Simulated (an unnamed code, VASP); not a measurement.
Zr: VASP beside the unnamed code

```
Zr
1.0
     3.23200    0.00000    0.00000
    -1.61600    2.79899    0.00000
     0.00000    0.00000    5.14700
Zr
2
Direct
  0.33333 0.66667 0.25000
  0.66667 0.33333 0.75000
```

Alike in both runs: task electric field gradients; functional PBE; k mesh 13 × 13 × 7; occupations fermi-dirac, width 0.03 eV; no spin polarisation.

|  | VASP | unnamed code |
| --- | --- | --- |
| version | VASP 6.6.1 | unnamed code |
| potentials or method | VASP PAW PBE potentials, release 64 (Zr_sv) | PAW with the unnamed code's default frozen-core files, scalar-relativistic |
| plane-wave cutoff (eV) | 520 | 500 |
| valence electrons in the cell | 24 | 24 |

VASP gave:

- pressure (GPa): 0.5
- traceless stress, the component that is largest in VASP (GPa): 0.58
- size of Vzz on the site where it differs most (V/Å²): 39.6

Question: Which values does the unnamed code return?

Answer: Pressure (GPa): 0.5; traceless stress, the component that is largest in VASP (GPa): 0.59; size of Vzz on the site where it differs most (V/Å²): 40.6.
